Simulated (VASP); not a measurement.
# Sn3As2 (P6/mmm) in VASP: single point with PBE

Aim: the single point of Sn3As2 with PBE.

All numbers are computed with VASP 6.6.1; they aren't measurements. Logs are shortened: lines on timing, memory, paths and dates and some standing lists are left out, and cuts for length are marked.

## 1. The cell of the first run

The structure is hexagonal, space group P6/mmm (No. 191). The conventional cell has a = 6.835 Å, b = 6.835 Å, c = 4.246 Å, α = 90.00°, β = 90.00°, γ = 120.00°. Sn (site symmetry mmm) has 4 As at 2.90 Å and 4 Sn at 3.42 Å within 3.8 Å. Within 4.0 Å of As (site symmetry -6m2) lie 6 Sn at 2.90 Å and 3 As at 3.95 Å.

The cell was generated, and may not be a known phase.

## 2. Single point, PBE

INCAR reads:

```
PREC = Accurate
ENCUT = 500
EDIFF = 1E-6
ISMEAR = 0
SIGMA = 0.2
LREAL = False
LASPH = True
NELM = 120
ALGO = Normal
ISIF = 2
LWAVE = False
LCHARG = False
GGA = PE
NBANDS = 34
GGA_COMPAT = False
```

KPOINTS reads:

```
regular mesh
0
Gamma
  3 3 3
```

POSCAR reads:

```
Sn3As2
1.0
    6.8348637828     -0.0000000033      0.0000000000
   -3.4174318885      5.9191656690      0.0000000000
    0.0000000000      0.0000000000      4.2462074286
Sn As
3 2
Direct
    0.5000000000      0.0000000000      0.0000000000
    0.0000000000      0.5000000000      0.0000000000
    0.5000000000      0.5000000000      0.0000000000
    0.3333333333      0.6666666667      0.5000000000
    0.6666666667      0.3333333333      0.5000000000
```

Potentials or basis: VASP PAW PBE potentials, release 64 (Sn_d, As).

On the command line:

```sh
$ cat potpaw_PBE.64/Sn_d/POTCAR potpaw_PBE.64/As/POTCAR > POTCAR
$ mpirun -np 1 vasp_std > vasp.out
```

OUTCAR:

```text
PREC = Accurate
   ENCUT = 500
   EDIFF = 1E-6
   ISMEAR = 0
   LREAL = False
   LASPH = True
   NELM = 120
   ISIF = 2
   GGA = PE

 ion  position               nearest neighbor table
   1  0.500  0.000  0.000-   4 2.90   5 2.90   4 2.90   5 2.90   3 3.42   3 3.42   2 3.42   2 3.42

   2  0.000  0.500  0.000-   4 2.90   5 2.90   4 2.90   5 2.90   3 3.42   3 3.42   1 3.42   1 3.42

   3  0.500  0.500  0.000-   4 2.90   5 2.90   4 2.90   5 2.90   2 3.42   2 3.42   1 3.42   1 3.42

   4  0.333  0.667  0.500-   2 2.90   2 2.90   1 2.90   1 2.90   3 2.90   3 2.90
   5  0.667  0.333  0.500-   2 2.90   2 2.90   1 2.90   1 2.90   3 2.90   3 2.90

  LATTYP: Found a hexagonal cell.
 ALAT       =     6.8348637828
 C/A-ratio  =     0.6212570672

  Lattice vectors:

 A1 = (   6.8348637828,  -0.0000000033,   0.0000000000)
 A2 = (  -3.4174318885,   5.9191656690,   0.0000000000)
 A3 = (   0.0000000000,   0.0000000000,   4.2462074286)

Analysis of symmetry for initial positions (statically):
=====================================================================
 Subroutine PRICEL returns:
 Original cell was already a primitive cell.

 Routine SETGRP: Setting up the symmetry group for a
 hexagonal supercell.

 Subroutine GETGRP returns: Found 24 space group operations
 (whereof 24 operations were pure point group operations)
 out of a pool of 24 trial point group operations.

The static configuration has the point symmetry D_6h.

Analysis of symmetry for dynamics (positions and initial velocities):
=====================================================================
 Subroutine PRICEL returns:
 Original cell was already a primitive cell.

 Routine SETGRP: Setting up the symmetry group for a
 hexagonal supercell.

 Subroutine GETGRP returns: Found 24 space group operations
 (whereof 24 operations were pure point group operations)
 out of a pool of 24 trial point group operations.

The dynamic configuration has the point symmetry D_6h.

 Subroutine INISYM returns: Found 24 space group operations
 (whereof 24 operations are pure point group operations),
 and found     1 'primitive' translations

----------------------------------------------------------------------------------------

                                     Primitive cell

  volume of cell :     171.7875

[... 74 lines left out ...]
   NELM   =    120;   NELMIN=  2; NELMDL= -5     # of ELM steps
   EDIFF  = 0.1E-05   stopping-criterion for ELM
   LREAL  =      F    real-space projection
   EDIFFG = 0.1E-04   stopping-criterion for IOM
   NSW    =      0    number of steps for IOM
   IBRION =     -1    ionic relax: 0-MD 1-quasi-New 2-CG
   NFREE  =      0    steps in history (QN), initial steepest desc. (CG)
   ISIF   =      2    stress and relaxation
   ISYM   =      2    0-nonsym 1-usesym 2-fastsym
   POTIM  = 0.5000    time-step for ionic-motion
   TEBEG  =    0.0;   TEEND  =   0.0 temperature during run
   PSTRESS=    0.0 pullay stress
   NELECT =      52.0000    total number of electrons
   NUPDOWN=      -1.0000    fix difference up-down
   EMIN   =  10.00;   EMAX   =-10.00  energy-range for DOS
   EFERMI =   0.00;   METHOD = LEGACY
   ISMEAR =     0;   SIGMA  =   0.20  broadening in eV -4-tet -1-fermi 0-gaus
   EFERMI_NEDOS =   21; number of points for ismear=-14 and -15
   IALGO  =     38    algorithm
   IMIX   =      4    mixing-type and parameters
     AMIX     =   0.40;   BMIX     =  1.00
     AMIX_MAG =   1.60;   BMIX_MAG =  1.00
  volume/ion in A,a.u.               =      34.36       231.86
  Fermi-wavevector in a.u.,A,eV,Ry     =   1.099205  2.077197 16.439266  1.208252
  Thomas-Fermi vector in A             =   2.235596
   LORBIT       =      0    0 simple, 1 ext, 2 COOP (PROOUT), +10 PAW based schemes
   GGA     = PE    functional components
   LHFCALC =     F    Hartree Fock is set to
   AEXX    =    0.0000 exact exchange contribution
   IVDW    =     0    specifies the selected vdW correction
   LEPSILON=     F    determine dielectric tensor
   LRPA    =     F    only Hartree local field effects (RPA)
 non-spin polarized calculation
 Gauss-broadening in eV      SIGMA  =   0.20
  energy-cutoff  :      500.00
  volume of cell :      171.79
 maximum number of plane-waves:      4383
 NGX is ok and might be reduce to    50

 number of electron      52.0000008 magnetization

 Free energy of the ion-electron system (eV)
  ---------------------------------------------------
  ext. energy  EPLUGINS =         0.00000000
  ---------------------------------------------------
  free energy    TOTEN  =       -19.81882656 eV

  energy without entropy =      -19.76484565  energy(sigma->0) =      -19.79183611

 E-fermi :   4.1192     XC(G=0):  -8.2777

 val. band max:        4.0907352941   @ k =   0.0000   0.0000   0.3333
 cond. band min:       4.1600952857   @ k =   0.0000   0.0000   0.3333
 fundamental gap:      0.0693599916
 Fermi energy:         4.1191942775

 k-point     1 :       0.0000    0.0000    0.0000
  band No.  band energies     occupation
      1     -17.6790      2.00000
      2     -17.6644      2.00000
      3     -17.6644      2.00000
      4     -17.6433      2.00000
      5     -17.6419      2.00000
      6     -17.6209      2.00000
[... 211 lines left out ...]
     33       7.9081      0.00000
     34       9.2214      0.00000

------------------------ aborting loop because EDIFF is reached ----------------------------------------

  FORCE on cell =-STRESS in cart. coord.  units (eV):
  Direction    XX          YY          ZZ          XY          YZ          ZX
  --------------------------------------------------------------------------------------
  -------------------------------------------------------------------------------------
  Total        0.4979379      0.4979379      0.0808246      0.0000000     -0.0000000      0.0000000
  in kB        4.6440213      4.6440213      0.7538111      0.0000000     -0.0000000      0.0000000
  external PRESSURE =       3.3472846 kB  Pullay stress =       0.0000000 kB

 VOLUME and BASIS-vectors are now :
 -----------------------------------------------------------------------------
  energy-cutoff  :      500.00
  volume of cell :      171.79
      direct lattice vectors                 reciprocal lattice vectors
     6.834863783 -0.000000003  0.000000000     0.146308695  0.084471364  0.000000000
    -3.417431888  5.919165669  0.000000000     0.000000000  0.168942729  0.000000000
     0.000000000  0.000000000  4.246207429     0.000000000  0.000000000  0.235504275

 POSITION                                       TOTAL-FORCE (eV/Angst)
 -----------------------------------------------------------------------------------
      3.41743     -0.00000      0.00000         0.000000     -0.000000      0.000000
     -1.70872      2.95958      0.00000         0.000000     -0.000000      0.000000
      1.70872      2.95958      0.00000         0.000000     -0.000000      0.000000
      0.00000      3.94611      2.12310        -0.000000      0.000000      0.000000
      3.41743      1.97306      2.12310         0.000000     -0.000000      0.000000
 -----------------------------------------------------------------------------------
    total drift:                               -0.000000      0.000000     -0.000000

  FREE ENERGIE OF THE ION-ELECTRON SYSTEM (eV)
  ---------------------------------------------------
  free  energy   TOTEN  =       -19.8188265635 eV

  energy  without entropy=      -19.7648456530  energy(sigma->0) =      -19.79183611
```

stdout:

```text
POSCAR found type information on POSCAR SnAs
 POSCAR found :  2 types and       5 ions
 scaLAPACK will be used
 LDA part: xc-table for (Slater+PW92), standard interpolation
 POSCAR, INCAR and KPOINTS ok, starting setup
 FFT: planning ... GRIDC
 FFT: planning ... GRID_SOFT
 FFT: planning ... GRID
 WAVECAR not read
 entering main loop
```

Run time: 51 s. Hardware: 1 thread of Intel Xeon (Emerald Rapids), shared host; peak memory 0.26 GiB.

Results:

* Free energy: -19.8188 eV
* Pressure: 0.3 GPa
* Band gap on the k mesh: zero (bands 26 and 27 overlap by 1.63 eV)

Levels at points of the mesh, in eV from the Fermi level:
```tsv
k point	band 23	band 24	band 25	band 26	band 27	band 28	band 29	band 30
(0.00, 0.00, 0.00)	-3.36	-1.37	-0.85	1.05	1.05	1.15	1.15	1.59
```

Caveat: the k points lie up to 0.49 Å⁻¹ apart, too coarse for converged energies and pressures of a metal; spin-orbit coupling is left out, which moves the levels of the heavy elements.

The gap in the log of VASP goes by the Fermi energy; the results here count the filled bands.